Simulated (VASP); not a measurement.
A run of VASP 6.6.1 is set up as follows.

INCAR

```
  PREC = Accurate
  ENCUT = 600
  EDIFF = 1E-6
  ISMEAR = 0
  SIGMA = 0.1
  LREAL = False
  LASPH = True
  NELM = 100
  ALGO = Normal
  ISIF = 3
  LWAVE = False
  LCHARG = False
  GGA = PE
  IBRION = 2
  NSW = 80
  EDIFFG = -0.001
```

Contents of KPOINTS:

```
Automatic mesh
0
Gamma
  6 6 12
```

The input POSCAR:

```
MoSe3
1.0
    6.6906103689      0.0000000000      0.0000000000
   -3.3453051845      5.7942385463      0.0000000000
    0.0000000000      0.0000000000      3.0055611715
Mo Se
1 3
Direct
    0.0000000000      0.0000000000      0.0000000000
    0.2992033493      0.0000000000      0.5000000000
    0.0000000000      0.2992033493      0.5000000000
    0.7007966507      0.7007966507      0.5000000000
```

Potentials or basis: VASP PAW PBE potentials, release 64 (Mo_sv, Se).

Run with:

```bash
$ cat potpaw_PBE.64/Mo_sv/POTCAR potpaw_PBE.64/Se/POTCAR > POTCAR
$ mpirun -np 1 vasp_std > vasp.out
```

(1) Estimate the relaxed cell.

(2) Predict the space group after relaxing (to 0.1 Å).

Results:

(1) a = 6.694 Å, b = 6.694 Å, c = 3.007 Å, α = 90.00°, β = 90.00°, γ = 120.00°.

(2) P-62m (No. 189).

Cost: the PBE cell relaxation behind this (4 atoms in its input) took 5.8 min (wall time) on one MPI rank of Intel Xeon 6975P-C (Granite Rapids). The host was shared with other jobs.
